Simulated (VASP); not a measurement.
# Cs3Ni (Pm-3m) in VASP: single point with PBEsol

Aim: the single point of Cs3Ni with PBEsol.

Everything below comes from runs of VASP 6.6.1. Logs are shortened: lines on timing, memory, paths and dates and some standing lists are left out, and cuts for length are marked.

## (1) The cell of the first run

Symmetry: Pm-3m, No. 221, cubic system. The conventional cell has a = 5.581 Å, b = 5.581 Å, c = 5.581 Å, α = 90.00°, β = 90.00°, γ = 90.00°. Cs (site symmetry 4/mmm) has 8 Cs at 3.95 Å and 4 Ni at 3.95 Å within 5.2 Å. Within 5.2 Å of Ni (site symmetry m-3m) lie 12 Cs at 3.95 Å.

## (2) Single point, PBEsol, collinear spin, ferromagnetic start (Pt replaced by Ni, lengths x 0.992, strained)

Contents of INCAR:

```
SYSTEM = Cs3Ni
  ALGO = Normal
  EDIFF = 1E-6
  ENCUT = 600
  GGA = PS
  GGA_COMPAT = .False.
  ISIF = 2
  ISMEAR = 0
  ISPIN = 2
  LASPH = .True.
  LCHARG = .False.
  LMAXMIX = 4
  LORBIT = 11
  LREAL = .False.
  LWAVE = .False.
  MAGMOM = 0 0 0 2
  NBANDS = 30
  NELM = 200
  PREC = Accurate
  SIGMA = 0.1
```

Contents of KPOINTS:

```
k-points
0
Gamma
  4 4 4
  0 0 0
```

Contents of POSCAR:

```
Cs3Ni
1.0
    5.5814424131      0.0000000000      0.0000000000
    0.0000000000      5.5814424131      0.0000000000
    0.0000000000      0.0000000000      5.5814424131
Cs Ni
3 1
Direct
    0.0000000000      0.0000000000      0.5000000000
    0.0000000000      0.5000000000      0.0000000000
    0.5000000000      0.0000000000      0.0000000000
    0.5000000000      0.5000000000      0.5000000000
```

Potentials or basis: VASP PAW PBE potentials, release 64 (Cs_sv, Ni).

Launch:

```
$ cat potpaw_PBE.64/Cs_sv/POTCAR potpaw_PBE.64/Ni/POTCAR > POTCAR
$ mpirun -np 1 vasp_std > vasp.out
```

OUTCAR:

```text
SYSTEM = Cs3Ni
   EDIFF = 1E-6
   ENCUT = 600
   GGA = PS
   ISIF = 2
   ISMEAR = 0
   ISPIN = 2
   LASPH = .True.
   LORBIT = 11
   LREAL = .False.
   NELM = 200
   PREC = Accurate

 ion  position               nearest neighbor table
   1  0.000  0.000  0.500-
   2  0.000  0.500  0.000-
   3  0.500  0.000  0.000-
   4  0.500  0.500  0.500-

  LATTYP: Found a simple cubic cell.
 ALAT       =     5.5814424131

  Lattice vectors:

 A1 = (   5.5814424131,   0.0000000000,   0.0000000000)
 A2 = (   0.0000000000,   5.5814424131,   0.0000000000)
 A3 = (   0.0000000000,   0.0000000000,   5.5814424131)

Analysis of symmetry for initial positions (statically):
=====================================================================
 Subroutine PRICEL returns:
 Original cell was already a primitive cell.

 Routine SETGRP: Setting up the symmetry group for a
 simple cubic supercell.

 Subroutine GETGRP returns: Found 48 space group operations
 (whereof 48 operations were pure point group operations)
 out of a pool of 48 trial point group operations.

The static configuration has the point symmetry O_h .

Analysis of symmetry for dynamics (positions and initial velocities):
=====================================================================
 Subroutine PRICEL returns:
 Original cell was already a primitive cell.

 Routine SETGRP: Setting up the symmetry group for a
 simple cubic supercell.

 Subroutine GETGRP returns: Found 48 space group operations
 (whereof 48 operations were pure point group operations)
 out of a pool of 48 trial point group operations.

The dynamic configuration has the point symmetry O_h .

Analysis of structural, dynamic, and magnetic symmetry:
=====================================================================
 Subroutine PRICEL returns:
 Original cell was already a primitive cell.

 Routine SETGRP: Setting up the symmetry group for a
 simple cubic supercell.

 Subroutine GETGRP returns: Found 48 space group operations
 (whereof 48 operations were pure point group operations)
 out of a pool of 48 trial point group operations.

The overall configuration has the point symmetry O_h .

 Subroutine INISYM returns: Found 48 space group operations
 (whereof 48 operations are pure point group operations),
 and found     1 'primitive' translations

----------------------------------------------------------------------------------------

                                     Primitive cell

  volume of cell :     173.8759

  direct lattice vectors                    reciprocal lattice vectors
     5.581442413  0.000000000  0.000000000     0.179165156  0.000000000  0.000000000
     0.000000000  5.581442413  0.000000000     0.000000000  0.179165156  0.000000000
     0.000000000  0.000000000  5.581442413     0.000000000  0.000000000  0.179165156

  length of vectors
     5.581442413  5.581442413  5.581442413     0.179165156  0.179165156  0.179165156

  position of ions in fractional coordinates (direct lattice)
     0.000000000  0.000000000  0.500000000
     0.000000000  0.500000000  0.000000000
     0.500000000  0.000000000  0.000000000
     0.500000000  0.500000000  0.500000000

  ion indices of the primitive-cell ions
   primitive index   ion index
                 1           1
                 2           2
                 3           3
                 4           4

----------------------------------------------------------------------------------------

 KPOINTS: k-points

Automatic generation of k-mesh.
 Grid dimensions read from file:
 generate k-points for:    4    4    4

 Generating k-lattice:

  Cartesian coordinates                     Fractional coordinates (reciprocal lattice)
     0.044791289  0.000000000  0.000000000     0.250000000  0.000000000  0.000000000
     0.000000000  0.044791289  0.000000000     0.000000000  0.250000000  0.000000000
     0.000000000  0.000000000  0.044791289     0.000000000  0.000000000  0.250000000

  Length of vectors
     0.044791289  0.044791289  0.044791289

  Shift w.r.t. Gamma in fractional coordinates (k-lattice)
     0.000000000  0.000000000  0.000000000

 Subroutine IBZKPT returns following result:
 ===========================================

 Found     10 irreducible k-points:

 Following reciprocal coordinates:
            Coordinates               Weight
  0.000000  0.000000  0.000000      1.000000
  0.250000  0.000000  0.000000      6.000000
  0.500000  0.000000  0.000000      3.000000
  0.250000  0.250000  0.000000     12.000000
  0.500000  0.250000  0.000000     12.000000
  0.500000  0.500000  0.000000      3.000000
  0.250000  0.250000  0.250000      8.000000
  0.500000  0.250000  0.250000     12.000000
  0.500000  0.500000  0.250000      6.000000
  0.500000  0.500000  0.500000      1.000000
   k-points           NKPTS =     10   k-points in BZ     NKDIM =     10   number of bands    NBANDS=     30
   number of dos      NEDOS =    301   number of ions     NIONS =      4
   total plane-waves  NPLWV = 110592
   dimension x,y,z NGX =    48 NGY =   48 NGZ =   48
   dimension x,y,z NGXF=    96 NGYF=   96 NGZF=   96
   ions per type =               3   1
   NGX,Y,Z   is equivalent  to a cutoff of  14.30, 14.30, 14.30 a.u.
   NGXF,Y,Z  is equivalent  to a cutoff of  28.59, 28.59, 28.59 a.u.
 SYSTEM =  Cs3Ni
   PREC   = accura    normal or accurate (medium, high low for compatibility)
   ISTART =      0    job   : 0-new  1-cont  2-samecut
   ICHARG =      2    charge: 1-file 2-atom 10-const
   ISPIN  =      2    spin polarized calculation?
   LNONCOLLINEAR =      F non collinear calculations
   LSORBIT =      F    spin-orbit coupling
   LASPH  =      T    aspherical Exc in radial PAW
   ENCUT  =  600.0 eV  44.10 Ry    6.64 a.u.  11.15 11.15 11.15*2*pi/ulx,y,z
   NELM   =    200;   NELMIN=  2; NELMDL= -5     # of ELM steps
   EDIFF  = 0.1E-05   stopping-criterion for ELM
   LREAL  =      F    real-space projection
   EDIFFG = 0.1E-04   stopping-criterion for IOM
   NSW    =      0    number of steps for IOM
   IBRION =     -1    ionic relax: 0-MD 1-quasi-New 2-CG
   NFREE  =      0    steps in history (QN), initial steepest desc. (CG)
   ISIF   =      2    stress and relaxation
   ISYM   =      2    0-nonsym 1-usesym 2-fastsym
   POTIM  = 0.5000    time-step for ionic-motion
   TEBEG  =    0.0;   TEEND  =   0.0 temperature during run
   PSTRESS=    0.0 pullay stress
   NELECT =      37.0000    total number of electrons
   NUPDOWN=      -1.0000    fix difference up-down
   EMIN   =  10.00;   EMAX   =-10.00  energy-range for DOS
   EFERMI =   0.00;   METHOD = LEGACY
   ISMEAR =     0;   SIGMA  =   0.10  broadening in eV -4-tet -1-fermi 0-gaus
   EFERMI_NEDOS =   21; number of points for ismear=-14 and -15
   IALGO  =     38    algorithm
   IMIX   =      4    mixing-type and parameters
     AMIX     =   0.40;   BMIX     =  1.00
     AMIX_MAG =   1.60;   BMIX_MAG =  1.00
  volume/ion in A,a.u.               =      43.47       293.34
  Fermi-wavevector in a.u.,A,eV,Ry     =   0.977377  1.846975 12.997191  0.955267
  Thomas-Fermi vector in A             =   2.108070
   LORBIT       =     11    0 simple, 1 ext, 2 COOP (PROOUT), +10 PAW based schemes
   GGA     = PS    functional components
   LHFCALC =     F    Hartree Fock is set to
   AEXX    =    0.0000 exact exchange contribution
   IVDW    =     0    specifies the selected vdW correction
   LEPSILON=     F    determine dielectric tensor
   LRPA    =     F    only Hartree local field effects (RPA)
 spin polarized calculation
 Gauss-broadening in eV      SIGMA  =   0.10
  energy-cutoff  :      600.00
  volume of cell :      173.88
 maximum number of plane-waves:      5846
 NGX is ok and might be reduce to    48

 number of electron      36.9999987 magnetization       0.0006453

 number of electron      36.9999987 magnetization      -0.0003471

 Free energy of the ion-electron system (eV)
  ---------------------------------------------------
  ext. energy  EPLUGINS =         0.00000000
  ---------------------------------------------------
  free energy    TOTEN  =        -6.24575981 eV

  energy without entropy =       -6.23552767  energy(sigma->0) =       -6.24064374

 E-fermi :   2.9004     XC(G=0):  -8.3037

 val. band max:        2.7642152058   @ k =   0.2500   0.2500   0.2500
 cond. band min:       2.9580716065   @ k =   0.5000   0.2500   0.0000
 fundamental gap:      0.1938564008
 Fermi energy:         2.9004048826

 spin component 1

 k-point     1 :       0.0000    0.0000    0.0000
  band No.  band energies     occupation
      1     -20.7481      1.00000
      2     -20.4146      1.00000
      3     -20.4146      1.00000
      4      -8.1508      1.00000
      5      -8.1508      1.00000
      6      -8.1508      1.00000
[... 319 lines left out ...]
     29       7.2228      0.00000
     30       7.2228      0.00000
 Fermi energy:         2.9004048826

 spin component 2

 k-point     1 :       0.0000    0.0000    0.0000
  band No.  band energies     occupation
      1     -20.7482      1.00000
      2     -20.4147      1.00000
      3     -20.4147      1.00000
      4      -8.1511      1.00000
      5      -8.1511      1.00000
      6      -8.1511      1.00000
[... 319 lines left out ...]
     29       7.2223      0.00000
     30       7.2223      0.00000

------------------------ aborting loop because EDIFF is reached ----------------------------------------

  FORCE on cell =-STRESS in cart. coord.  units (eV):
  Direction    XX          YY          ZZ          XY          YZ          ZX
  --------------------------------------------------------------------------------------
  -------------------------------------------------------------------------------------
  Total        0.0299799      0.0299799      0.0299799      0.0000000     -0.0000000      0.0000000
  in kB        0.2762496      0.2762496      0.2762496      0.0000000     -0.0000000      0.0000000
  external PRESSURE =       0.2762496 kB  Pullay stress =       0.0000000 kB

 VOLUME and BASIS-vectors are now :
 -----------------------------------------------------------------------------
  energy-cutoff  :      600.00
  volume of cell :      173.88
      direct lattice vectors                 reciprocal lattice vectors
     5.581442413  0.000000000  0.000000000     0.179165156  0.000000000  0.000000000
     0.000000000  5.581442413  0.000000000     0.000000000  0.179165156  0.000000000
     0.000000000  0.000000000  5.581442413     0.000000000  0.000000000  0.179165156

 POSITION                                       TOTAL-FORCE (eV/Angst)
 -----------------------------------------------------------------------------------
      0.00000      0.00000      2.79072         0.000000      0.000000      0.000000
      0.00000      2.79072      0.00000         0.000000      0.000000      0.000000
      2.79072      0.00000      0.00000         0.000000      0.000000      0.000000
      2.79072      2.79072      2.79072         0.000000      0.000000      0.000000
 -----------------------------------------------------------------------------------
    total drift:                                0.000000     -0.000000      0.000000

  FREE ENERGIE OF THE ION-ELECTRON SYSTEM (eV)
  ---------------------------------------------------
  free  energy   TOTEN  =        -6.2457598131 eV

  energy  without entropy=       -6.2355276700  energy(sigma->0) =       -6.24064374

 total charge

# of ion       s       p       d       tot
------------------------------------------
    1        1.860   4.624   0.079   6.564
    2        1.860   4.624   0.079   6.564
    3        1.860   4.624   0.079   6.564
    4        0.486   0.026   8.466   8.978
--------------------------------------------------
tot          6.068  13.898   8.703  28.669

 magnetization (x)

# of ion       s       p       d       tot
------------------------------------------
    1       -0.000   0.000  -0.000  -0.000
    2       -0.000   0.000  -0.000  -0.000
    3       -0.000   0.000  -0.000  -0.000
    4        0.000  -0.000   0.002   0.002
--------------------------------------------------
tot         -0.000  -0.000   0.002   0.002
```

Run time: 3.3 min. Hardware: 1 thread of Intel Xeon 8481C, shared host; peak memory 0.45 GiB.

What came out:

```yaml
Free_energy: -6.2458 eV
Pressure: 0.0 GPa
Net_moment: 0.00 μB per cell
Valence_electrons_inside_the_program's_atomic_spheres: Cs 6.56; Ni 8.98
```

Caveat: the cell differs from its parent crystal (Pt replaced by Ni, lengths x 0.992, strained); the moments typed at the start vanished in this run; the PAW data sets were made with another functional, which shifts forces and pressure a little; spin-orbit coupling is left out, which moves the levels of the heavy elements.
